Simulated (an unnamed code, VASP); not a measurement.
## One calculation of ZnCu2, two programs

```
CELL_PARAMETERS angstrom
2.63206 -0.01937 0.06198
-1.33281 2.30971 -0.02129
0.15095 0.02727 6.52128
ATOMIC_POSITIONS crystal
Zn 0.95531 0.99798 0.03022
Cu 0.36720 0.72764 0.68208
Cu 0.65823 0.32599 0.33680
```

Alike in both runs: task single point; functional LDA; k mesh 9 × 8 × 3; no spin polarisation.

|  | VASP | unnamed code |
| --- | --- | --- |
| version | VASP 6.6.1 | unnamed code |
| potentials or method | VASP PAW LDA potentials, release 64 (Zn, Cu), cutoff 520 eV | plane waves, PAW |
| occupations | methfessel-paxton of order 1, width 0.1 eV | cold |
| valence electrons in the cell | 34 | 50 |

|  | VASP | unnamed code | unnamed code less VASP |
| --- | --- | --- | --- |
| pressure (GPa) | -13.2 | -14.0 | -0.78 |
| traceless stress, the component that is largest in VASP (GPa) | -1.73 | -1.80 | -0.076 |
| rms of the force components (eV/Å) | 0.402 | 0.391 | -0.0109 |

LDA's correlation is that of Perdew and Zunger in VASP and of Perdew and Wang (1992) in the unnamed code. Atom by atom the forces differ by 0.011 eV/Å (rms over components). VASP's potentials hold 34 valence electrons a cell and the unnamed code's 50, so a difference there can come from the potentials and not from the codes. The unnamed code's warnings: stress scf threshold loose.

Cost of the runs:

|  | VASP | unnamed code |
| --- | --- | --- |
| wall time | not given | 25 s |
| run on | 1 core | 1 thread |
| processor | Intel Xeon 8259CL | Intel Xeon 6975P-C (Granite Rapids) |
| launch command | `mpirun -np 1 vasp_std > vasp.out` | not recorded |

Each run was timed once on a shared host, so it is rough. A time includes anything else that the run computed. The unnamed code was a development build. These times show the scale of the cost.
